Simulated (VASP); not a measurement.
# BiMo (rocksalt type) (Fm-3m) in VASP: electric field gradients with r2SCAN

Aim: the electric field gradients of BiMo (rocksalt type) with r2SCAN.

Program: VASP 6.6.1. These are calculated values, not measurements. Logs are shortened: lines on timing, memory, paths and dates and some standing lists are left out, and cuts for length are marked.

## (1) The cell of the first run

Symmetry: Fm-3m, No. 225, cubic system. Conventional cell: a = 5.689 Å, b = 5.689 Å, c = 5.689 Å, α = 90.00°, β = 90.00°, γ = 90.00°. Within 3.7 Å of Mo (site symmetry m-3m) lie 6 Bi at 2.84 Å. Bi (site symmetry m-3m) has 6 Mo at 2.84 Å within 3.7 Å.

## (2) Electric field gradients, r2SCAN

The input, POSCAR:

```
BiMo
1.0
    0.0000000000      2.8444813037      2.8444813037
    2.8444813037      0.0000000000      2.8444813037
    2.8444813037      2.8444813037      0.0000000000
Mo Bi
1 1
Direct
    0.0000000000      0.0000000000      0.0000000000
    0.5000000000      0.5000000000      0.5000000000
```

The input, INCAR.step1:

```
PREC     = Accurate       # precision mode
ENCUT    = 440            # plane-wave cutoff, eV
ISMEAR   = -1             # smearing method
SIGMA    = 0.05           # smearing width, eV
LREAL    = F              # projectors in reciprocal space
LASPH    = T              # aspherical terms in the spheres
NELM     = 120            # most SCF steps
NBANDS   = 22             # bands
GGA      = PE             # functional
ALGO     = Normal         # electronic algorithm
EDIFF    = 1E-5           # SCF threshold, eV
LWAVE    = T              # write WAVECAR
LCHARG   = F              # write CHGCAR
GGA_COMPAT= F
```

The input, INCAR.step2:

```
PREC     = Accurate       # precision mode
ENCUT    = 440            # plane-wave cutoff, eV
EDIFF    = 1E-8           # SCF threshold, eV
ISMEAR   = -1             # smearing method
SIGMA    = 0.05           # smearing width, eV
LREAL    = F              # projectors in reciprocal space
LASPH    = T              # aspherical terms in the spheres
NELM     = 120            # most SCF steps
ALGO     = Normal         # electronic algorithm
ISIF     = 2              # what is computed and relaxed
LWAVE    = F              # write WAVECAR
LCHARG   = F              # write CHGCAR
METAGGA  = R2SCAN         # meta-GGA
LMIXTAU  = T            
LEFG     = T            
NBANDS   = 22             # bands
ISTART   = 1            
GGA_COMPAT= F
```

The input, KPOINTS:

```
regular mesh
0
Gamma
  12 12 12
```

Potentials or basis: VASP PAW PBE potentials, release 64 (Mo_sv, Bi_d).

Command:

```console
> cat potpaw_PBE.64/Mo_sv/POTCAR potpaw_PBE.64/Bi_d/POTCAR > POTCAR
> cp INCAR.step1 INCAR
> mpirun -np 1 vasp_std > vasp.out
> cp INCAR.step2 INCAR
> mpirun -np 1 vasp_std > vasp.out
```

OUTCAR:

```text
PREC = Accurate
   ENCUT = 440
   EDIFF = 1E-8
   ISMEAR = -1
   LREAL = F
   LASPH = T
   NELM = 120
   ISIF = 2
   METAGGA = R2SCAN
   ISTART = 1

 ion  position               nearest neighbor table
   1  0.000  0.000  0.000-   2 2.84   2 2.84   2 2.84   2 2.84   2 2.84   2 2.84
   2  0.500  0.500  0.500-   1 2.84   1 2.84   1 2.84   1 2.84   1 2.84   1 2.84

  LATTYP: Found a face centered cubic cell.
 ALAT       =     5.6889626074

  Lattice vectors:

 A1 = (   0.0000000000,   2.8444813037,   2.8444813037)
 A2 = (   2.8444813037,   0.0000000000,   2.8444813037)
 A3 = (   2.8444813037,   2.8444813037,   0.0000000000)

Analysis of symmetry for initial positions (statically):
=====================================================================
 Subroutine PRICEL returns:
 Original cell was already a primitive cell.

 Routine SETGRP: Setting up the symmetry group for a
 face centered cubic supercell.

 Subroutine GETGRP returns: Found 48 space group operations
 (whereof 48 operations were pure point group operations)
 out of a pool of 48 trial point group operations.

The static configuration has the point symmetry O_h .

Analysis of symmetry for dynamics (positions and initial velocities):
=====================================================================
 Subroutine PRICEL returns:
 Original cell was already a primitive cell.

 Routine SETGRP: Setting up the symmetry group for a
 face centered cubic supercell.

 Subroutine GETGRP returns: Found 48 space group operations
 (whereof 48 operations were pure point group operations)
 out of a pool of 48 trial point group operations.

The dynamic configuration has the point symmetry O_h .

 Subroutine INISYM returns: Found 48 space group operations
 (whereof 48 operations are pure point group operations),
 and found     1 'primitive' translations

----------------------------------------------------------------------------------------

                                     Primitive cell

  volume of cell :      46.0298

  direct lattice vectors                    reciprocal lattice vectors
     0.000000000  2.844481304  2.844481304    -0.175778972  0.175778972  0.175778972
     2.844481304  0.000000000  2.844481304     0.175778972 -0.175778972  0.175778972
     2.844481304  2.844481304  0.000000000     0.175778972  0.175778972 -0.175778972

  length of vectors
     4.022704038  4.022704038  4.022704038     0.304458111  0.304458111  0.304458111

  position of ions in fractional coordinates (direct lattice)
     0.000000000  0.000000000  0.000000000
     0.500000000  0.500000000  0.500000000

  ion indices of the primitive-cell ions
   primitive index   ion index
                 1           1
                 2           2

----------------------------------------------------------------------------------------

 KPOINTS: regular mesh

Automatic generation of k-mesh.
 Grid dimensions read from file:
 generate k-points for:   12   12   12

 Generating k-lattice:

  Cartesian coordinates                     Fractional coordinates (reciprocal lattice)
    -0.014648248  0.014648248  0.014648248     0.083333333  0.000000000  0.000000000
     0.014648248 -0.014648248  0.014648248     0.000000000  0.083333333  0.000000000
     0.014648248  0.014648248 -0.014648248     0.000000000  0.000000000  0.083333333

  Length of vectors
     0.025371509  0.025371509  0.025371509

  Shift w.r.t. Gamma in fractional coordinates (k-lattice)
     0.000000000  0.000000000  0.000000000

 Subroutine IBZKPT returns following result:
 ===========================================

 Found     72 irreducible k-points:

 Following reciprocal coordinates:
            Coordinates               Weight
  0.000000  0.000000  0.000000      1.000000
  0.083333  0.000000  0.000000      8.000000
  0.166667  0.000000  0.000000      8.000000
  0.250000  0.000000  0.000000      8.000000
  0.333333  0.000000  0.000000      8.000000
  0.416667  0.000000  0.000000      8.000000
[... 16 lines left out ...]
  0.500000  0.166667  0.000000     24.000000
 -0.416667  0.166667  0.000000     24.000000
 [... further k-points ...]
   k-points           NKPTS =     72   k-points in BZ     NKDIM =     72   number of bands    NBANDS=     22
   number of dos      NEDOS =    301   number of ions     NIONS =      2
   total plane-waves  NPLWV =  21952
   dimension x,y,z NGX =    28 NGY =   28 NGZ =   28
   dimension x,y,z NGXF=    56 NGYF=   56 NGZF=   56
   ions per type =               1   1
   NGX,Y,Z   is equivalent  to a cutoff of  11.57, 11.57, 11.57 a.u.
   NGXF,Y,Z  is equivalent  to a cutoff of  23.14, 23.14, 23.14 a.u.
 SYSTEM =  unknown system
   PREC   = accura    normal or accurate (medium, high low for compatibility)
   ISTART =      1    job   : 0-new  1-cont  2-samecut
   ICHARG =      0    charge: 1-file 2-atom 10-const
   ISPIN  =      1    spin polarized calculation?
   LNONCOLLINEAR =      F non collinear calculations
   LSORBIT =      F    spin-orbit coupling
   LASPH  =      T    aspherical Exc in radial PAW
   ENCUT  =  440.0 eV  32.34 Ry    5.69 a.u.   6.88  6.88  6.88*2*pi/ulx,y,z
   NELM   =    120;   NELMIN=  2; NELMDL=  0     # of ELM steps
   EDIFF  = 0.1E-07   stopping-criterion for ELM
   LREAL  =      F    real-space projection
   EDIFFG = 0.1E-06   stopping-criterion for IOM
   NSW    =      0    number of steps for IOM
   IBRION =     -1    ionic relax: 0-MD 1-quasi-New 2-CG
   NFREE  =      0    steps in history (QN), initial steepest desc. (CG)
   ISIF   =      2    stress and relaxation
   ISYM   =      2    0-nonsym 1-usesym 2-fastsym
   POTIM  = 0.5000    time-step for ionic-motion
   TEBEG  =    0.0;   TEEND  =   0.0 temperature during run
   PSTRESS=    0.0 pullay stress
   NELECT =      29.0000    total number of electrons
   NUPDOWN=      -1.0000    fix difference up-down
   EMIN   =  10.00;   EMAX   =-10.00  energy-range for DOS
   EFERMI =   0.00;   METHOD = LEGACY
   ISMEAR =    -1;   SIGMA  =   0.05  broadening in eV -4-tet -1-fermi 0-gaus
   EFERMI_NEDOS =   21; number of points for ismear=-14 and -15
   IALGO  =     38    algorithm
   IMIX   =      4    mixing-type and parameters
     AMIX     =   0.40;   BMIX     =  1.00
     AMIX_MAG =   1.60;   BMIX_MAG =  1.00
  volume/ion in A,a.u.               =      23.01       155.31
  Fermi-wavevector in a.u.,A,eV,Ry     =   1.403442  2.652120 26.798701  1.969649
  Thomas-Fermi vector in A             =   2.526103
   LORBIT       =      0    0 simple, 1 ext, 2 COOP (PROOUT), +10 PAW based schemes
   METAGGA = R2SCAN    functional components
   LHFCALC =     F    Hartree Fock is set to
   AEXX    =    0.0000 exact exchange contribution
   IVDW    =     0    specifies the selected vdW correction
   LEPSILON=     F    determine dielectric tensor
   LRPA    =     F    only Hartree local field effects (RPA)
 non-spin polarized calculation
  energy-cutoff  :      440.00
  volume of cell :       46.03
 maximum number of plane-waves:       982
   NGX = 13   NGY = 13   NGZ = 13

 number of electron      29.0000007 magnetization

 Free energy of the ion-electron system (eV)
  ---------------------------------------------------
  ext. energy  EPLUGINS =         0.00000000
  ---------------------------------------------------
  free energy    TOTEN  =       -82.00556705 eV

  energy without entropy =      -81.96812251  energy(sigma->0) =      -81.98684478

 E-fermi :   9.6034     XC(G=0): -12.3026

 val. band max:        9.6025557392   @ k =  -0.3333   0.3333   0.1667
 cond. band min:       9.6069477400   @ k =  -0.2500   0.4167   0.1667
 fundamental gap:      0.0043920009
 Fermi energy:         9.6033914589

 k-point     1 :       0.0000    0.0000    0.0000
  band No.  band energies     occupation
      1     -53.2182      2.00000
      2     -26.6389      2.00000
      3     -26.6389      2.00000
      4     -26.6389      2.00000
      5     -13.9991      2.00000
      6     -13.9991      2.00000
[... 14 lines left out ...]
     21      21.2683      0.00000
     22      21.2683      0.00000

 k-point     2 :       0.0833    0.0000    0.0000
  band No.  band energies     occupation
      1     -53.2180      2.00000
      2     -26.6422      2.00000
      3     -26.6399      2.00000
      4     -26.6399      2.00000
      5     -13.9950      2.00000
      6     -13.9950      2.00000
[... 14 lines left out ...]
     21      20.3672      0.00000
     22      20.6995      0.00000

 k-point     3 :       0.1667    0.0000    0.0000
  band No.  band energies     occupation
      1     -53.2176      2.00000
      2     -26.6511      2.00000
      3     -26.6426      2.00000
      4     -26.6426      2.00000
      5     -13.9840      2.00000
      6     -13.9840      2.00000
[... 14 lines left out ...]
     21      19.7471      0.00000
     22      19.7471      0.00000
[... 476 lines left out ...]
 k-point    23 :       0.5000    0.1667    0.0000
  band No.  band energies     occupation
      1     -53.2156      2.00000
      2     -26.6815      2.00000
      3     -26.6574      2.00000
      4     -26.6541      2.00000
      5     -13.9542      2.00000
      6     -13.9478      2.00000
[... 14 lines left out ...]
     21      18.9993      0.00000
     22      20.9005      0.00000

 k-point    24 :      -0.4167    0.1667    0.0000
  band No.  band energies     occupation
      1     -53.2155      2.00000
      2     -26.6823      2.00000
      3     -26.6578      2.00000
      4     -26.6546      2.00000
      5     -13.9581      2.00000
      6     -13.9398      2.00000
[... 14 lines left out ...]
     21      18.7085      0.00000
     22      21.5876      0.00000

 [... further k-points ...]

------------------------ aborting loop because EDIFF is reached ----------------------------------------

  FORCE on cell =-STRESS in cart. coord.  units (eV):
  Direction    XX          YY          ZZ          XY          YZ          ZX
  --------------------------------------------------------------------------------------
  -------------------------------------------------------------------------------------
  Total       -0.4703405     -0.4703405     -0.4703405      0.0000000      0.0000000      0.0000000
  in kB      -16.3713217    -16.3713217    -16.3713217      0.0000000      0.0000000      0.0000000
  external PRESSURE =     -16.3713217 kB  Pullay stress =       0.0000000 kB

 VOLUME and BASIS-vectors are now :
 -----------------------------------------------------------------------------
  energy-cutoff  :      440.00
  volume of cell :       46.03
      direct lattice vectors                 reciprocal lattice vectors
     0.000000000  2.844481304  2.844481304    -0.175778972  0.175778972  0.175778972
     2.844481304  0.000000000  2.844481304     0.175778972 -0.175778972  0.175778972
     2.844481304  2.844481304  0.000000000     0.175778972  0.175778972 -0.175778972

 POSITION                                       TOTAL-FORCE (eV/Angst)
 -----------------------------------------------------------------------------------
      0.00000      0.00000      0.00000         0.000000     -0.000000     -0.000000
      2.84448      2.84448      2.84448        -0.000000      0.000000      0.000000
 -----------------------------------------------------------------------------------
    total drift:                                0.000000      0.000000      0.000000

  FREE ENERGIE OF THE ION-ELECTRON SYSTEM (eV)
  ---------------------------------------------------
  free  energy   TOTEN  =       -82.0055670529 eV

  energy  without entropy=      -81.9681225071  energy(sigma->0) =      -81.98684478

 Electric field gradients (V/A^2)
---------------------------------------------------------------------
 ion       V_xx      V_yy      V_zz      V_xy      V_xz      V_yz
---------------------------------------------------------------------
   1      -0.000    -0.000     0.000     0.000     0.000     0.000
   2      -0.000    -0.000    -0.000     0.000     0.000     0.000
---------------------------------------------------------------------

 Electric field gradients after diagonalization (V/A^2)
 (convention: |V_zz| > |V_xx| > |V_yy|)
----------------------------------------------------------------------
 ion       V_xx      V_yy      V_zz     asymmetry (V_yy - V_xx)/ V_zz
----------------------------------------------------------------------
   1      -0.000    -0.000     0.001       0.000
   2      -0.000    -0.000     0.001       0.000
----------------------------------------------------------------------

           NMR quadrupolar parameters

 Cq : quadrupolar parameter    Cq=e*Q*V_zz/h
 eta: asymmetry parameters     (V_yy - V_xx)/ V_zz
 Q  : nuclear electric quadrupole moment in mb (millibarn)
----------------------------------------------------------------------
 ion       Cq(MHz)       eta       Q (mb)
----------------------------------------------------------------------
   1       0.000       0.000       1.000
   2       0.000       0.000       1.000
----------------------------------------------------------------------
```

Run time: 6.1 min. Hardware: 1 thread of Intel Xeon (Emerald Rapids), shared host; peak memory 0.2 GiB.

Results:

- Free energy: -82.0056 eV
- Pressure: -1.6 GPa
- Band gap on the k mesh: zero (an odd number of electrons rules out a gap without spin polarisation)
- Largest electric field gradient by atom: under 0.05 V/Å² on every atom

Levels at points of the mesh, in eV from the Fermi level:
```tsv
k point	band 11	band 12	band 13	band 14	band 15	band 16	band 17	band 18	band 19	band 20
(0.00, 0.00, 0.00)	-1.13	-1.13	-1.13	-0.63	-0.63	1.37	1.37	1.37	5.00	7.40
(0.50, 0.00, 0.00)	-6.12	-3.46	-3.46	-0.08	-0.08	0.56	4.12	6.24	6.24	6.95
(0.50, 0.50, 0.00)	-4.46	-2.21	-1.29	-1.29	-0.08	0.43	0.43	1.53	3.31	8.90
```

Caveat: the PAW data sets were made with another functional, which shifts forces and pressure a little; spin-orbit coupling is left out, which moves the levels of the heavy elements.
